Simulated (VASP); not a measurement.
# CdO (Fm-3m) in VASP: notebook

Aim: see how the results for CdO move with the level of theory and the settings. Levels: PBE+D4, PBEsol+D3(BJ), PBE+D3(BJ), revPBE+D4. Tasks: single point.

Program: VASP 6.6.1. These are calculated values, not measurements. Logs are shortened: lines on timing, memory, paths and dates and some standing lists are left out, and cuts for length are marked.

## Step 1: The cell of the first run

The structure is cubic, space group Fm-3m (No. 225). The conventional cell has a = 4.603 Å, b = 4.603 Å, c = 4.603 Å, α = 90.00°, β = 90.00°, γ = 90.00°. Cd (site symmetry m-3m) has 6 O at 2.30 Å within 3.0 Å. Within 3.0 Å of O (site symmetry m-3m) lie 6 Cd at 2.30 Å.

## Step 2: Single point, PBE+D4

Contents of INCAR:

```
PREC = Accurate
ENCUT = 700
EDIFF = 1E-6
ISMEAR = -1
SIGMA = 0.05
LREAL = False
LASPH = True
NELM = 120
ALGO = Normal
ISIF = 2
LWAVE = False
LCHARG = False
GGA = PE
IVDW = 13
NBANDS = 20
GGA_COMPAT = False
```

Contents of KPOINTS:

```
Automatic mesh
0
Gamma
  10 10 10
```

Contents of POSCAR:

```
CdO
1.0
    0.0000000000      2.3015375624      2.3015375624
    2.3015375624      0.0000000000      2.3015375624
    2.3015375624      2.3015375624      0.0000000000
Cd O
1 1
Direct
    0.0000000000      0.0000000000      0.0000000000
    0.5000000000      0.5000000000      0.5000000000
```

Potentials or basis: VASP PAW PBE potentials, release 64 (Cd_sv_GW, O).

On the command line:

```bash
cat potpaw_PBE.64/Cd_sv_GW/POTCAR potpaw_PBE.64/O/POTCAR > POTCAR
mpirun -np 1 vasp_std > vasp.out
```

OUTCAR:

```text
PREC = Accurate
   ENCUT = 700
   EDIFF = 1E-6
   ISMEAR = -1
   LREAL = False
   LASPH = True
   NELM = 120
   ISIF = 2
   GGA = PE
   IVDW = 13

 ion  position               nearest neighbor table
   1  0.000  0.000  0.000-   2 2.30   2 2.30   2 2.30   2 2.30   2 2.30   2 2.30
   2  0.500  0.500  0.500-   1 2.30   1 2.30   1 2.30   1 2.30   1 2.30   1 2.30

  LATTYP: Found a face centered cubic cell.
 ALAT       =     4.6030751248

  Lattice vectors:

 A1 = (   0.0000000000,   2.3015375624,   2.3015375624)
 A2 = (   2.3015375624,   0.0000000000,   2.3015375624)
 A3 = (   2.3015375624,   2.3015375624,   0.0000000000)

Analysis of symmetry for initial positions (statically):
=====================================================================
 Subroutine PRICEL returns:
 Original cell was already a primitive cell.

 Routine SETGRP: Setting up the symmetry group for a
 face centered cubic supercell.

 Subroutine GETGRP returns: Found 48 space group operations
 (whereof 48 operations were pure point group operations)
 out of a pool of 48 trial point group operations.

The static configuration has the point symmetry O_h .

Analysis of symmetry for dynamics (positions and initial velocities):
=====================================================================
 Subroutine PRICEL returns:
 Original cell was already a primitive cell.

 Routine SETGRP: Setting up the symmetry group for a
 face centered cubic supercell.

 Subroutine GETGRP returns: Found 48 space group operations
 (whereof 48 operations were pure point group operations)
 out of a pool of 48 trial point group operations.

The dynamic configuration has the point symmetry O_h .

 Subroutine INISYM returns: Found 48 space group operations
 (whereof 48 operations are pure point group operations),
 and found     1 'primitive' translations

----------------------------------------------------------------------------------------

                                     Primitive cell

  volume of cell :      24.3828

  direct lattice vectors                    reciprocal lattice vectors
     0.000000000  2.301537562  2.301537562    -0.217246074  0.217246074  0.217246074
     2.301537562  0.000000000  2.301537562     0.217246074 -0.217246074  0.217246074
     2.301537562  2.301537562  0.000000000     0.217246074  0.217246074 -0.217246074

  length of vectors
     3.254865635  3.254865635  3.254865635     0.376281238  0.376281238  0.376281238

  position of ions in fractional coordinates (direct lattice)
     0.000000000  0.000000000  0.000000000
     0.500000000  0.500000000  0.500000000

  ion indices of the primitive-cell ions
   primitive index   ion index
                 1           1
                 2           2

----------------------------------------------------------------------------------------

 KPOINTS: Automatic mesh

Automatic generation of k-mesh.
 Grid dimensions read from file:
 generate k-points for:   10   10   10

 Generating k-lattice:

  Cartesian coordinates                     Fractional coordinates (reciprocal lattice)
    -0.021724607  0.021724607  0.021724607     0.100000000  0.000000000  0.000000000
     0.021724607 -0.021724607  0.021724607     0.000000000  0.100000000  0.000000000
     0.021724607  0.021724607 -0.021724607     0.000000000  0.000000000  0.100000000

  Length of vectors
     0.037628124  0.037628124  0.037628124

  Shift w.r.t. Gamma in fractional coordinates (k-lattice)
     0.000000000  0.000000000  0.000000000

 Subroutine IBZKPT returns following result:
 ===========================================

 Found     47 irreducible k-points:

 Following reciprocal coordinates:
            Coordinates               Weight
  0.000000  0.000000  0.000000      1.000000
  0.100000  0.000000  0.000000      8.000000
  0.200000  0.000000  0.000000      8.000000
  0.300000  0.000000  0.000000      8.000000
  0.400000  0.000000  0.000000      8.000000
  0.500000  0.000000  0.000000      4.000000
[... 16 lines left out ...]
  0.300000  0.300000  0.000000      6.000000
  0.400000  0.300000  0.000000     24.000000
 [... further k-points ...]
   k-points           NKPTS =     47   k-points in BZ     NKDIM =     47   number of bands    NBANDS=     20
   number of dos      NEDOS =    301   number of ions     NIONS =      2
   total plane-waves  NPLWV =  21952
   dimension x,y,z NGX =    28 NGY =   28 NGZ =   28
   dimension x,y,z NGXF=    56 NGYF=   56 NGZF=   56
   ions per type =               1   1
   NGX,Y,Z   is equivalent  to a cutoff of  14.30, 14.30, 14.30 a.u.
   NGXF,Y,Z  is equivalent  to a cutoff of  28.60, 28.60, 28.60 a.u.
 SYSTEM =  unknown system
   PREC   = accura    normal or accurate (medium, high low for compatibility)
   ISTART =      0    job   : 0-new  1-cont  2-samecut
   ICHARG =      2    charge: 1-file 2-atom 10-const
   ISPIN  =      1    spin polarized calculation?
   LNONCOLLINEAR =      F non collinear calculations
   LSORBIT =      F    spin-orbit coupling
   LASPH  =      T    aspherical Exc in radial PAW
   ENCUT  =  700.0 eV  51.45 Ry    7.17 a.u.   7.02  7.02  7.02*2*pi/ulx,y,z
   NELM   =    120;   NELMIN=  2; NELMDL= -5     # of ELM steps
   EDIFF  = 0.1E-05   stopping-criterion for ELM
   LREAL  =      F    real-space projection
   EDIFFG = 0.1E-04   stopping-criterion for IOM
   NSW    =      0    number of steps for IOM
   IBRION =     -1    ionic relax: 0-MD 1-quasi-New 2-CG
   NFREE  =      0    steps in history (QN), initial steepest desc. (CG)
   ISIF   =      2    stress and relaxation
   ISYM   =      2    0-nonsym 1-usesym 2-fastsym
   POTIM  = 0.5000    time-step for ionic-motion
   TEBEG  =    0.0;   TEEND  =   0.0 temperature during run
   PSTRESS=    0.0 pullay stress
   NELECT =      26.0000    total number of electrons
   NUPDOWN=      -1.0000    fix difference up-down
   EMIN   =  10.00;   EMAX   =-10.00  energy-range for DOS
   EFERMI =   0.00;   METHOD = LEGACY
   ISMEAR =    -1;   SIGMA  =   0.05  broadening in eV -4-tet -1-fermi 0-gaus
   EFERMI_NEDOS =   21; number of points for ismear=-14 and -15
   IALGO  =     38    algorithm
   IMIX   =      4    mixing-type and parameters
     AMIX     =   0.40;   BMIX     =  1.00
     AMIX_MAG =   1.60;   BMIX_MAG =  1.00
  volume/ion in A,a.u.               =      12.19        82.27
  Fermi-wavevector in a.u.,A,eV,Ry     =   1.672520  3.160604 38.059874  2.797322
  Thomas-Fermi vector in A             =   2.757652
   LORBIT       =      0    0 simple, 1 ext, 2 COOP (PROOUT), +10 PAW based schemes
   GGA     = PE    functional components
   LHFCALC =     F    Hartree Fock is set to
   AEXX    =    0.0000 exact exchange contribution
   IVDW    =    13    specifies the selected vdW correction
   LEPSILON=     F    determine dielectric tensor
   LRPA    =     F    only Hartree local field effects (RPA)
 non-spin polarized calculation
  energy-cutoff  :      700.00
  volume of cell :       24.38
 maximum number of plane-waves:      1035
   NGX = 13   NGY = 13   NGZ = 13

 number of electron      25.9999995 magnetization

 Free energy of the ion-electron system (eV)
  ---------------------------------------------------
  ext. energy  EPLUGINS =         0.00000000
  ---------------------------------------------------
  free energy    TOTEN  =        -7.70216240 eV

  energy without entropy =       -7.70164566  energy(sigma->0) =       -7.70190403

 E-fermi :   5.9480     XC(G=0): -12.2799

 val. band max:        5.7916054812   @ k =   0.5000   0.0000   0.0000
 cond. band min:       6.4885129210   @ k =   0.1000   0.0000   0.0000
 fundamental gap:      0.6969074398
 Fermi energy:         5.9480420660

 k-point     1 :       0.0000    0.0000    0.0000
  band No.  band energies     occupation
      1     -94.7087      2.00000
      2     -55.7922      2.00000
      3     -55.7922      2.00000
      4     -55.7922      2.00000
      5     -12.0584      2.00000
      6      -1.0548      2.00000
[... 12 lines left out ...]
     19      24.9086      0.00000
     20      24.9086      0.00000

 k-point     2 :       0.1000    0.0000    0.0000
  band No.  band energies     occupation
      1     -94.7086      2.00000
      2     -55.7944      2.00000
      3     -55.7926      2.00000
      4     -55.7926      2.00000
      5     -11.9792      2.00000
      6      -1.1074      2.00000
[... 12 lines left out ...]
     19      24.9736      0.00000
     20      24.9736      0.00000

 k-point     3 :       0.2000    0.0000    0.0000
  band No.  band energies     occupation
      1     -94.7083      2.00000
      2     -55.8001      2.00000
      3     -55.7934      2.00000
      4     -55.7934      2.00000
      5     -11.7642      2.00000
      6      -1.3070      2.00000
[... 12 lines left out ...]
     19      25.4535      0.00000
     20      25.4535      0.00000

 k-point     4 :       0.3000    0.0000    0.0000
  band No.  band energies     occupation
      1     -94.7078      2.00000
      2     -55.8071      2.00000
      3     -55.7945      2.00000
      4     -55.7945      2.00000
      5     -11.4806      2.00000
      6      -1.6874      2.00000
[... 12 lines left out ...]
     19      26.3357      0.00000
     20      26.3357      0.00000

 k-point     5 :       0.4000    0.0000    0.0000
  band No.  band energies     occupation
      1     -94.7075      2.00000
      2     -55.8128      2.00000
      3     -55.7954      2.00000
      4     -55.7954      2.00000
      5     -11.2336      2.00000
      6      -2.0885      2.00000
[... 12 lines left out ...]
     19      27.5269      0.00000
     20      27.5700      0.00000
[... 353 lines left out ...]
      6      -1.8676      2.00000
[... 12 lines left out ...]
     19      26.0650      0.00000
     20      26.7823      0.00000

 k-point    22 :      -0.2000    0.2000    0.0000
  band No.  band energies     occupation
      1     -94.7077      2.00000
      2     -55.8060      2.00000
      3     -55.7988      2.00000
      4     -55.7944      2.00000
      5     -11.4359      2.00000
      6      -1.6761      2.00000
[... 12 lines left out ...]
     19      25.6354      0.00000
     20      27.2809      0.00000

 k-point    23 :       0.3000    0.3000    0.0000
  band No.  band energies     occupation
      1     -94.7075      2.00000
      2     -55.8062      2.00000
      3     -55.7981      2.00000
      4     -55.7981      2.00000
      5     -11.4797      2.00000
      6      -1.4422      2.00000
[... 12 lines left out ...]
     19      30.1272      0.00000
     20      30.7134      0.00000

 k-point    24 :       0.4000    0.3000    0.0000
  band No.  band energies     occupation
      1     -94.7073      2.00000
      2     -55.8093      2.00000
      3     -55.7998      2.00000
      4     -55.7991      2.00000
      5     -11.3738      2.00000
      6      -1.4825      2.00000
[... 12 lines left out ...]
     19      29.8185      0.00000
     20      30.1296      0.00000

 [... further k-points ...]

------------------------ aborting loop because EDIFF is reached ----------------------------------------

  DFT-D4 for vdW energy calculation

  Edisp (eV):   -0.66456

  FORCE on cell =-STRESS in cart. coord.  units (eV):
  Direction    XX          YY          ZZ          XY          YZ          ZX
  --------------------------------------------------------------------------------------
  -------------------------------------------------------------------------------------
  Total       1.94722     1.94722     1.94722     0.00000     0.00000     0.00000
  in kB     127.95000   127.95000   127.95000     0.00000     0.00000     0.00000
  external pressure =      127.95 kB  Pullay stress =        0.00 kB

 VOLUME and BASIS-vectors are now :
 -----------------------------------------------------------------------------
  energy-cutoff  :      700.00
  volume of cell :       24.38
      direct lattice vectors                 reciprocal lattice vectors
     0.000000000  2.301537562  2.301537562    -0.217246074  0.217246074  0.217246074
     2.301537562  0.000000000  2.301537562     0.217246074 -0.217246074  0.217246074
     2.301537562  2.301537562  0.000000000     0.217246074  0.217246074 -0.217246074

 POSITION                                       TOTAL-FORCE (eV/Angst)
 -----------------------------------------------------------------------------------
      0.00000      0.00000      0.00000         0.000000      0.000000      0.000000
      2.30154      2.30154      2.30154         0.000000      0.000000     -0.000000
 -----------------------------------------------------------------------------------
    total drift:                                0.000000      0.000000      0.000000

  FREE ENERGIE OF THE ION-ELECTRON SYSTEM (eV)
  ---------------------------------------------------
  free  energy   TOTEN  =        -8.3667236574 eV

  energy  without entropy=       -8.3662069111  energy(sigma->0) =       -8.36646528
```

Wall time 26 s (1 thread of AMD EPYC 7R13 (Zen 3), shared host); peak memory 0.17 GiB.

What came out:

| Quantity | Value |
| --- | --- |
| Free energy | -8.3667 eV |
| Pressure | 12.8 GPa |
| Band gap on the k mesh | zero (bands 13 and 14 overlap by 0.29 eV) |
| Dispersion energy per atom | -0.332 eV |

Levels at points of the mesh, in eV from the Fermi level:
```tsv
k point	band 9	band 10	band 11	band 12	band 13	band 14	band 15	band 16	band 17	band 18
(0.00, 0.00, 0.00)	-6.66	-6.66	-1.78	-1.78	-1.78	-0.44	14.37	17.31	17.31	17.31
(0.50, 0.00, 0.00)	-6.36	-6.36	-4.11	-0.16	-0.16	4.29	7.61	12.02	12.02	18.26
(0.50, 0.50, 0.00)	-6.20	-5.80	-4.94	-2.80	-2.80	4.02	8.62	11.30	13.68	13.68
```

Caveat: the cell stands under pressure; semilocal functionals underestimate gaps, and a narrow one can read as zero.

## Step 3: Single point, PBEsol+D3(BJ)

This run uses another cell than the first one, of 12.61 Å³/atom.

Contents of INCAR:

```
PREC     = Accurate       # precision mode
ENCUT    = 700            # plane-wave cutoff, eV
EDIFF    = 1E-6           # SCF threshold, eV
ISMEAR   = -1             # smearing method
SIGMA    = 0.05           # smearing width, eV
LREAL    = False          # projectors in reciprocal space
LASPH    = True           # aspherical terms in the spheres
NELM     = 120            # most SCF steps
ALGO     = Normal         # electronic algorithm
ISIF     = 2              # what is computed and relaxed
LWAVE    = False          # write WAVECAR
LCHARG   = False          # write CHGCAR
GGA      = PS             # functional
IVDW     = 12             # dispersion correction
NBANDS   = 20             # bands
GGA_COMPAT= False
```

KPOINTS is that of step 2.

Contents of POSCAR:

```
CdO
1.0
    0.0000000000      2.3275708025      2.3275708025
    2.3275708025      0.0000000000      2.3275708025
    2.3275708025      2.3275708025      0.0000000000
Cd O
1 1
Direct
    0.0000000000      0.0000000000      0.0000000000
    0.5000000000      0.5000000000      0.5000000000
```

Potentials or basis: VASP PAW PBE potentials, release 64 (Cd_sv_GW, O).

On the command line:

```bash
cat potpaw_PBE.64/Cd_sv_GW/POTCAR potpaw_PBE.64/O/POTCAR > POTCAR
mpirun -np 1 vasp_std > vasp.out
```

Run time: 29 s. Hardware: 1 thread of AMD EPYC 7R13 (Zen 3), shared host; peak memory 0.18 GiB.

The run converged. Its results:

- Free energy: -9.1400 eV
- Pressure: -0.2 GPa
- Band gap on the k mesh: zero (bands 13 and 14 overlap by 0.46 eV)
- Dispersion energy per atom: -0.261 eV

Levels at points of the mesh, in eV from the Fermi level:
| k point | band 9 | band 10 | band 11 | band 12 | band 13 | band 14 | band 15 | band 16 | band 17 | band 18 |
| --- | --- | --- | --- | --- | --- | --- | --- | --- | --- | --- |
| (0.00, 0.00, 0.00) | -6.56 | -6.56 | -1.67 | -1.67 | -1.67 | -0.62 | 14.15 | 16.92 | 16.92 | 16.92 |
| (0.50, 0.00, 0.00) | -6.28 | -6.28 | -4.05 | -0.16 | -0.16 | 4.12 | 7.29 | 11.70 | 11.70 | 17.72 |
| (0.50, 0.50, 0.00) | -6.13 | -5.77 | -4.78 | -2.68 | -2.68 | 3.74 | 8.35 | 11.01 | 13.25 | 13.25 |

Caveat: semilocal functionals underestimate gaps, and a narrow one can read as zero; the PAW data sets were made with another functional, which shifts forces and pressure a little.

## Step 4: Single point, PBE+D3(BJ)

This run uses another cell than the first one, of 13.23 Å³/atom.

Contents of INCAR:

```
SYSTEM = CdO
  PREC = Accurate
  ENCUT = 700
  EDIFF = 1E-6
  ISMEAR = -1
  SIGMA = 0.05
  LREAL = .FALSE.
  LASPH = .TRUE.
  NELM = 120
  ALGO = Normal
  ISIF = 2
  LWAVE = .FALSE.
  LCHARG = .FALSE.
  GGA = PE
  IVDW = 12
  NBANDS = 20
  GGA_COMPAT = .FALSE.
```

Contents of KPOINTS:

```
Automatic mesh
0
G
  10 10 10
  0 0 0
```

Contents of POSCAR:

```
CdO
1.0
    0.0000000000      2.3650600561      2.3650600561
    2.3650600561      0.0000000000      2.3650600561
    2.3650600561      2.3650600561      0.0000000000
Cd O
1 1
Direct
    0.0000000000      0.0000000000      0.0000000000
    0.5000000000      0.5000000000      0.5000000000
```

On the command line:

```bash
cat potpaw_PBE.64/Cd_sv_GW/POTCAR potpaw_PBE.64/O/POTCAR > POTCAR
mpirun -np 1 vasp_std > vasp.out
```

It took 51 s on 1 thread of Intel Xeon Platinum 8375C at 2.90GHz (Ice Lake), shared host; peak memory 0.21 GiB.

The run converged. Its results:

| Item | Value |
| --- | --- |
| Free energy | -8.4045 eV |
| Pressure | -0.5 GPa |
| Band gap on the k mesh | zero (bands 13 and 14 overlap by 0.45 eV) |
| Dispersion energy per atom | -0.288 eV |

Levels at points of the mesh, in eV from the Fermi level:
| k point | band 9 | band 10 | band 11 | band 12 | band 13 | band 14 | band 15 | band 16 | band 17 | band 18 |
| --- | --- | --- | --- | --- | --- | --- | --- | --- | --- | --- |
| (0.00, 0.00, 0.00) | -6.54 | -6.54 | -1.45 | -1.45 | -1.45 | -0.61 | 14.34 | 16.73 | 16.73 | 16.73 |
| (0.50, 0.00, 0.00) | -6.31 | -6.31 | -3.92 | -0.17 | -0.17 | 4.26 | 7.02 | 11.63 | 11.63 | 17.40 |
| (0.50, 0.50, 0.00) | -6.18 | -5.89 | -4.34 | -2.39 | -2.39 | 3.66 | 8.28 | 11.00 | 12.98 | 12.98 |

Caveat: semilocal functionals underestimate gaps, and a narrow one can read as zero.

## Step 5: Single point, revPBE+D4

This run uses another cell than the first one, of 12.97 Å³/atom.

Contents of INCAR:

```
ALGO = Normal
EDIFF = 1E-6
ENCUT = 700
GGA = RE
GGA_COMPAT = F
ISIF = 2
ISMEAR = -1
IVDW = 13
LASPH = T
LCHARG = T
LELF = T
LREAL = F
LVHAR = T
LWAVE = F
NBANDS = 20
NELM = 120
PREC = Accurate
SIGMA = 0.05
```

Contents of KPOINTS:

```
k-points
0
Gamma
  10 10 10
```

Contents of POSCAR:

```
CdO
1.0
    0.0000000000      2.3495000000      2.3495000000
    2.3495000000      0.0000000000      2.3495000000
    2.3495000000      2.3495000000      0.0000000000
Cd O
1 1
Direct
    0.0000000000      0.0000000000      0.0000000000
    0.5000000000      0.5000000000      0.5000000000
```

On the command line:

```bash
cat potpaw_PBE.64/Cd_sv_GW/POTCAR potpaw_PBE.64/O/POTCAR > POTCAR
mpirun -np 1 vasp_std > vasp.out
```

Run time: 47 s. Hardware: 1 thread of Intel Xeon Platinum 8259CL at 2.50GHz (Skylake/Cascade Lake), shared host; peak memory 0.21 GiB.

Results (log left out):

```
Free energy                : -8.2789 eV
Pressure                   : 2.4 GPa
Band gap on the k mesh     : zero (bands 13 and 14 overlap by 0.35 eV)
Dispersion energy per atom : -0.590 eV
```

Levels at points of the mesh, in eV from the Fermi level:
| k point | band 11 | band 12 | band 13 | band 14 | band 15 | band 16 |
| --- | --- | --- | --- | --- | --- | --- |
| (0.00, 0.00, 0.00) | -1.51 | -1.51 | -1.51 | -0.52 | 14.44 | 16.92 |
| (0.50, 0.00, 0.00) | -3.96 | -0.16 | -0.16 | 4.35 | 7.23 | 11.81 |
| (0.50, 0.50, 0.00) | -4.45 | -2.46 | -2.46 | 3.83 | 8.43 | 11.12 |

Caveat: semilocal functionals underestimate gaps, and a narrow one can read as zero; the PAW data sets were made with another functional, which shifts forces and pressure a little.

## Step 6: Summary

```csv
level,cell,gap on the mesh (eV),pressure (GPa)
PBE+D4,"a = 3.255 Å, angles 60.0°, 2 atoms",none,12.8
PBEsol+D3(BJ),"a = 3.292 Å, angles 60.0°, 2 atoms",none,-0.2
PBE+D3(BJ),"a = 3.345 Å, angles 60.0°, 2 atoms",none,-0.5
revPBE+D4,"a = 3.323 Å, angles 60.0°, 2 atoms",none,2.4
```

Alike in all rows: task single point; potentials or basis VASP PAW PBE potentials, release 64 (Cd_sv_GW, O); no spin polarisation; k mesh 10 × 10 × 10; cutoff (eV) 700; smearing fermi-dirac 0.05 eV.

Caveats: semilocal functionals underestimate gaps, and a narrow one can read as zero; the PAW data sets were made with another functional, which shifts forces and pressure a little (at least some runs); the cell stands under pressure (at least some runs).

Absolute energies hang on the potentials; compare differences alone.

The gap in the log of VASP goes by the Fermi energy; the results here count the filled bands.